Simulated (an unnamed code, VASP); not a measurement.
**PbS in VASP and in the unnamed code**

```xyz
4
Lattice="2.0983 -6.0441 0.0000 2.0983 6.0441 0.0000 0.0000 0.0000 4.3170" Properties=species:S:1:pos:R:3 pbc="T T T"
Pb    2.0983   -4.4658    3.2378
Pb    2.0983    4.4658    1.0793
S     2.0983   -1.7552    3.2378
S     2.0983    1.7552    1.0793
```

Alike in both runs: task single point; functional r2SCAN; k mesh 6 × 6 × 6; no spin polarisation.

```csv
,VASP,unnamed code
version,VASP 6.6.1,unnamed code
potentials or method,"VASP PAW PBE potentials, release 64 (Pb_d, S), cutoff 520 eV","plane waves, PAW"
occupations,"gaussian, width 0.01 eV",fixed
valence electrons in the cell,40,40
```

|  | VASP | unnamed code | unnamed code less VASP |
| --- | --- | --- | --- |
| pressure (GPa) | -1.5 | -1.5 | 0.00 |

VASP's potentials were made for PBE, not for r2SCAN.

Neither program's run includes spin-orbit coupling.
